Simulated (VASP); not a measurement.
# MgO2 (R-3m) in VASP: further runs

MgO2 is run at these levels: PBEsol; tasks: single point.

All numbers are computed with VASP 6.6.1; they aren't measurements. Logs are shortened: lines on timing, memory, paths and dates and some standing lists are left out, and cuts for length are marked.

### 1 The cell of the first run

The structure is trigonal, space group R-3m (No. 166). Conventional cell: a = 3.306 Å, b = 3.306 Å, c = 10.482 Å, α = 90.00°, β = 90.00°, γ = 120.00°. Within 2.9 Å of Mg (site symmetry -3m) lie 6 O at 2.15 Å. O (site symmetry 3m) has 1 O at 1.49 Å within 2.0 Å.

### 2 Single point, PBEsol (strain +0.030 along x and y, +0.000 along z)

Input file INCAR:

```
PREC     = Accurate       # precision mode
ENCUT    = 520            # plane-wave cutoff, eV
EDIFF    = 1E-6           # SCF threshold, eV
ISMEAR   = 0              # smearing method
SIGMA    = 0.05           # smearing width, eV
LREAL    = False          # projectors in reciprocal space
LASPH    = True           # aspherical terms in the spheres
NELM     = 80             # most SCF steps
ALGO     = Normal         # electronic algorithm
ISIF     = 2              # what is computed and relaxed
LWAVE    = False          # write WAVECAR
LCHARG   = False          # write CHGCAR
GGA      = PS             # functional
NBANDS   = 14             # bands
```

Input file KPOINTS:

```
regular mesh
0
Gamma
  12 12 12
```

Input file POSCAR:

```
MgO2
1.0
    1.6529038465      0.9543044807      3.4939788749
   -1.6529038465      0.9543044807      3.4939788749
    0.0000000000     -1.9086089614      3.4939788749
Mg O
1 2
Direct
    0.0000000000      0.0000000000      0.0000000000
    0.4287860000      0.4287860000      0.4287860000
    0.5712140000      0.5712140000      0.5712140000
```

Potentials or basis: VASP PAW PBE potentials, release 64 (Mg, O).

Started as:

```sh
$ cat potpaw_PBE.64/Mg/POTCAR potpaw_PBE.64/O/POTCAR > POTCAR
$ mpirun -np 1 vasp_std > vasp.out
```

OUTCAR:

```text
PREC = Accurate
   ENCUT = 520
   EDIFF = 1E-6
   ISMEAR = 0
   LREAL = False
   LASPH = True
   NELM = 80
   ISIF = 2
   GGA = PS

 ion  position               nearest neighbor table
   1  0.000  0.000  0.000-   3 2.15   2 2.15   3 2.15   3 2.15   2 2.15   2 2.15
   2  0.429  0.429  0.429-   3 1.49   1 2.15   1 2.15   1 2.15
   3  0.571  0.571  0.571-   2 1.49   1 2.15   1 2.15   1 2.15

  LATTYP: Found a trigonal (rhomboedric) cell.
 ALAT       =     3.9812908140
 COS(alpha) =     0.6552713548

  Lattice vectors:

 A1 = (   1.6529038465,   0.9543044807,   3.4939788749)
 A2 = (  -1.6529038465,   0.9543044807,   3.4939788749)
 A3 = (   0.0000000000,  -1.9086089614,   3.4939788749)

Analysis of symmetry for initial positions (statically):
=====================================================================
 Subroutine PRICEL returns:
 Original cell was already a primitive cell.

 Routine SETGRP: Setting up the symmetry group for a
 trigonal (rhombohedral) supercell.

 Subroutine GETGRP returns: Found 12 space group operations
 (whereof 12 operations were pure point group operations)
 out of a pool of 12 trial point group operations.

The static configuration has the point symmetry D_3d.

Analysis of symmetry for dynamics (positions and initial velocities):
=====================================================================
 Subroutine PRICEL returns:
 Original cell was already a primitive cell.

 Routine SETGRP: Setting up the symmetry group for a
 trigonal (rhombohedral) supercell.

 Subroutine GETGRP returns: Found 12 space group operations
 (whereof 12 operations were pure point group operations)
 out of a pool of 12 trial point group operations.

The dynamic configuration has the point symmetry D_3d.

 Subroutine INISYM returns: Found 12 space group operations
 (whereof 12 operations are pure point group operations),
 and found     1 'primitive' translations

----------------------------------------------------------------------------------------

                                     Primitive cell

  volume of cell :      33.0679

  direct lattice vectors                    reciprocal lattice vectors
     1.652903847  0.954304481  3.493978875     0.302497935  0.174647264  0.095402218
    -1.652903847  0.954304481  3.493978875    -0.302497935  0.174647264  0.095402218
     0.000000000 -1.908608961  3.493978875     0.000000000 -0.349294528  0.095402218

  length of vectors
     3.981290814  3.981290814  3.981290814     0.362088733  0.362088733  0.362088733

  position of ions in fractional coordinates (direct lattice)
     0.000000000  0.000000000  0.000000000
     0.428786000  0.428786000  0.428786000
     0.571214000  0.571214000  0.571214000

  ion indices of the primitive-cell ions
   primitive index   ion index
                 1           1
                 2           2
                 3           3

----------------------------------------------------------------------------------------

 KPOINTS: regular mesh

Automatic generation of k-mesh.
 Grid dimensions read from file:
 generate k-points for:   12   12   12

 Generating k-lattice:

  Cartesian coordinates                     Fractional coordinates (reciprocal lattice)
     0.025208161  0.014553939  0.007950185     0.083333333 -0.000000000  0.000000000
    -0.025208161  0.014553939  0.007950185    -0.000000000  0.083333333  0.000000000
     0.000000000 -0.029107877  0.007950185     0.000000000  0.000000000  0.083333333

  Length of vectors
     0.030174061  0.030174061  0.030174061

  Shift w.r.t. Gamma in fractional coordinates (k-lattice)
     0.000000000  0.000000000  0.000000000

 Subroutine IBZKPT returns following result:
 ===========================================

 Found    189 irreducible k-points:

 Following reciprocal coordinates:
            Coordinates               Weight
  0.000000  0.000000  0.000000      1.000000
  0.083333 -0.000000  0.000000      6.000000
  0.166667  0.000000  0.000000      6.000000
  0.250000  0.000000  0.000000      6.000000
  0.333333 -0.000000  0.000000      6.000000
  0.416667  0.000000  0.000000      6.000000
[... 16 lines left out ...]
  0.500000  0.166667  0.000000     12.000000
 -0.416667  0.166667  0.000000     12.000000
 [... further k-points ...]
   k-points           NKPTS =    189   k-points in BZ     NKDIM =    189   number of bands    NBANDS=     14
   number of dos      NEDOS =    301   number of ions     NIONS =      3
   total plane-waves  NPLWV =  27000
   dimension x,y,z NGX =    30 NGY =   30 NGZ =   30
   dimension x,y,z NGXF=    60 NGYF=   60 NGZF=   60
   ions per type =               1   2
   NGX,Y,Z   is equivalent  to a cutoff of  12.53, 12.53, 12.53 a.u.
   NGXF,Y,Z  is equivalent  to a cutoff of  25.05, 25.05, 25.05 a.u.
 SYSTEM =  unknown system
   PREC   = accura    normal or accurate (medium, high low for compatibility)
   ISTART =      0    job   : 0-new  1-cont  2-samecut
   ICHARG =      2    charge: 1-file 2-atom 10-const
   ISPIN  =      1    spin polarized calculation?
   LNONCOLLINEAR =      F non collinear calculations
   LSORBIT =      F    spin-orbit coupling
   LASPH  =      T    aspherical Exc in radial PAW
   ENCUT  =  520.0 eV  38.22 Ry    6.18 a.u.   7.40  7.40  7.40*2*pi/ulx,y,z
   NELM   =     80;   NELMIN=  2; NELMDL= -5     # of ELM steps
   EDIFF  = 0.1E-05   stopping-criterion for ELM
   LREAL  =      F    real-space projection
   EDIFFG = 0.1E-04   stopping-criterion for IOM
   NSW    =      0    number of steps for IOM
   IBRION =     -1    ionic relax: 0-MD 1-quasi-New 2-CG
   NFREE  =      0    steps in history (QN), initial steepest desc. (CG)
   ISIF   =      2    stress and relaxation
   ISYM   =      2    0-nonsym 1-usesym 2-fastsym
   POTIM  = 0.5000    time-step for ionic-motion
   TEBEG  =    0.0;   TEEND  =   0.0 temperature during run
   PSTRESS=    0.0 pullay stress
   NELECT =      14.0000    total number of electrons
   NUPDOWN=      -1.0000    fix difference up-down
   EMIN   =  10.00;   EMAX   =-10.00  energy-range for DOS
   EFERMI =   0.00;   METHOD = LEGACY
   ISMEAR =     0;   SIGMA  =   0.05  broadening in eV -4-tet -1-fermi 0-gaus
   EFERMI_NEDOS =   21; number of points for ismear=-14 and -15
   IALGO  =     38    algorithm
   IMIX   =      4    mixing-type and parameters
     AMIX     =   0.40;   BMIX     =  1.00
     AMIX_MAG =   1.60;   BMIX_MAG =  1.00
  volume/ion in A,a.u.               =      11.02        74.38
  Fermi-wavevector in a.u.,A,eV,Ry     =   1.229274  2.322992 20.559973  1.511115
  Thomas-Fermi vector in A             =   2.364168
   LORBIT       =      0    0 simple, 1 ext, 2 COOP (PROOUT), +10 PAW based schemes
   GGA     = PS    functional components
   LHFCALC =     F    Hartree Fock is set to
   AEXX    =    0.0000 exact exchange contribution
   IVDW    =     0    specifies the selected vdW correction
   LEPSILON=     F    determine dielectric tensor
   LRPA    =     F    only Hartree local field effects (RPA)
 non-spin polarized calculation
 Gauss-broadening in eV      SIGMA  =   0.05
  energy-cutoff  :      520.00
  volume of cell :       33.07
 maximum number of plane-waves:       907
 NGX is ok and might be reduce to    30

 number of electron      13.9999999 magnetization

 Free energy of the ion-electron system (eV)
  ---------------------------------------------------
  ext. energy  EPLUGINS =         0.00000000
  ---------------------------------------------------
  free energy    TOTEN  =       -17.11316876 eV

  energy without entropy =      -17.11316876  energy(sigma->0) =      -17.11316876

 E-fermi :   2.5262     XC(G=0): -10.1442

 val. band max:        2.2453185780   @ k =   0.5000   0.5000   0.5000
 cond. band min:       4.5082733548   @ k =   0.5000   0.5000   0.5000
 fundamental gap:      2.2629547768
 Fermi energy:         2.5262295128

 k-point     1 :       0.0000    0.0000    0.0000
  band No.  band energies     occupation
      1     -18.8539      2.00000
      2     -12.1056      2.00000
      3      -5.2122      2.00000
      4      -1.1238      2.00000
      5      -1.1238      2.00000
      6       1.4689      2.00000
      7       1.4689      2.00000
      8       6.2215      0.00000
      9       7.0429      0.00000
     10      13.9298      0.00000
     11      15.8039      0.00000
     12      16.3295      0.00000
     13      16.3295      0.00000
     14      17.7547      0.00000

 k-point     2 :       0.0833   -0.0000    0.0000
  band No.  band energies     occupation
      1     -18.8273      2.00000
      2     -12.1255      2.00000
      3      -5.1664      2.00000
      4      -1.3054      2.00000
      5      -1.1433      2.00000
      6       1.4326      2.00000
      7       1.4376      2.00000
      8       6.4261      0.00000
      9       7.0866      0.00000
     10      13.9466      0.00000
     11      15.5934      0.00000
     12      15.9331      0.00000
     13      16.5030      0.00000
     14      17.4797      0.00000

 k-point     3 :       0.1667    0.0000    0.0000
  band No.  band energies     occupation
      1     -18.7539      2.00000
      2     -12.1808      2.00000
      3      -5.0385      2.00000
      4      -1.7694      2.00000
      5      -1.1955      2.00000
      6       1.3514      2.00000
      7       1.3528      2.00000
      8       6.7421      0.00000
      9       7.4044      0.00000
     10      14.0023      0.00000
     11      14.3921      0.00000
     12      16.2494      0.00000
     13      16.8438      0.00000
     14      17.0097      0.00000
[... 324 lines left out ...]
 k-point    23 :       0.5000    0.1667    0.0000
  band No.  band energies     occupation
      1     -18.4086      2.00000
      2     -12.5103      2.00000
      3      -4.1241      2.00000
      4      -3.3537      2.00000
      5      -1.7179      2.00000
      6       0.8057      2.00000
      7       1.4285      2.00000
      8       6.2897      0.00000
      9      10.7784      0.00000
     10      11.4969      0.00000
     11      13.9078      0.00000
     12      15.9585      0.00000
     13      16.6024      0.00000
     14      18.5283      0.00000

 k-point    24 :      -0.4167    0.1667    0.0000
  band No.  band energies     occupation
      1     -18.4009      2.00000
      2     -12.4613      2.00000
      3      -4.2715      2.00000
      4      -3.2980      2.00000
      5      -1.7680      2.00000
      6       0.8629      2.00000
      7       1.2366      2.00000
      8       6.3852      0.00000
      9      10.8384      0.00000
     10      11.6501      0.00000
     11      14.1601      0.00000
     12      15.9932      0.00000
     13      16.3970      0.00000
     14      18.4716      0.00000

 [... further k-points ...]

------------------------ aborting loop because EDIFF is reached ----------------------------------------

  FORCE on cell =-STRESS in cart. coord.  units (eV):
  Direction    XX          YY          ZZ          XY          YZ          ZX
  --------------------------------------------------------------------------------------
  -------------------------------------------------------------------------------------
  Total       -2.3550952     -2.3550952     -1.3764448      0.0000000      0.0000000      0.0000000
  in kB     -114.1071778   -114.1071778    -66.6903975      0.0000000      0.0000000      0.0000000
  external PRESSURE =     -98.3015844 kB  Pullay stress =       0.0000000 kB

 VOLUME and BASIS-vectors are now :
 -----------------------------------------------------------------------------
  energy-cutoff  :      520.00
  volume of cell :       33.07
      direct lattice vectors                 reciprocal lattice vectors
     1.652903847  0.954304481  3.493978875     0.302497935  0.174647264  0.095402218
    -1.652903847  0.954304481  3.493978875    -0.302497935  0.174647264  0.095402218
     0.000000000 -1.908608961  3.493978875     0.000000000 -0.349294528  0.095402218

 POSITION                                       TOTAL-FORCE (eV/Angst)
 -----------------------------------------------------------------------------------
      0.00000      0.00000      0.00000         0.000000     -0.000000     -0.000000
      0.00000      0.00000      4.49451         0.000000      0.000000     -0.198401
      0.00000      0.00000      5.98743         0.000000      0.000000      0.198401
 -----------------------------------------------------------------------------------
    total drift:                                0.000000     -0.000000      0.000000

  FREE ENERGIE OF THE ION-ELECTRON SYSTEM (eV)
  ---------------------------------------------------
  free  energy   TOTEN  =       -17.1131687552 eV

  energy  without entropy=      -17.1131687552  energy(sigma->0) =      -17.11316876
```

Wall time 71 s (1 thread of Intel Xeon Platinum 8488C (Sapphire Rapids), shared host); peak memory 0.23 GiB.

What came out:

| Item | Value |
| --- | --- |
| Free energy | -17.1132 eV |
| Pressure | -9.8 GPa |
| Largest force | 0.198 eV/Å |
| Band gap on the k mesh | 2.26 eV |

Forces in eV/Å, atoms in the order of the input:
```
Mg   0.000  0.000  0.000
O    0.000  0.000 -0.198
O    0.000  0.000  0.198
```

Stress tensor (GPa, compression positive):
```
-11.41   0.00   0.00
  0.00 -11.41   0.00
  0.00   0.00  -6.67
```

Levels at points of the mesh, in eV from the valence-band top:
```
           k point  band 4  band 5  band 6  band 7  band 8  band 9  band 10  band 11
(0.00, 0.00, 0.00)   -3.37   -3.37   -0.78   -0.78    3.98    4.80    11.68    13.56
(0.50, 0.00, 0.00)   -5.87   -3.64   -1.23   -0.96    4.17    8.03     9.27    11.97
(0.50, 0.50, 0.00)   -5.20   -4.33   -2.02   -0.07    3.52    7.25    10.20    11.66
(0.50, 0.50, 0.50)   -3.86   -3.86    0.00    0.00    2.26    4.51     8.79    13.24
```

Caveat: the cell differs from its parent crystal (strain +0.030 along x and y, +0.000 along z); the cell stands under tension; the PAW data sets were made with another functional, which shifts forces and pressure a little. A k mesh can miss the band edges.

(Continued in part 2 of 3.)
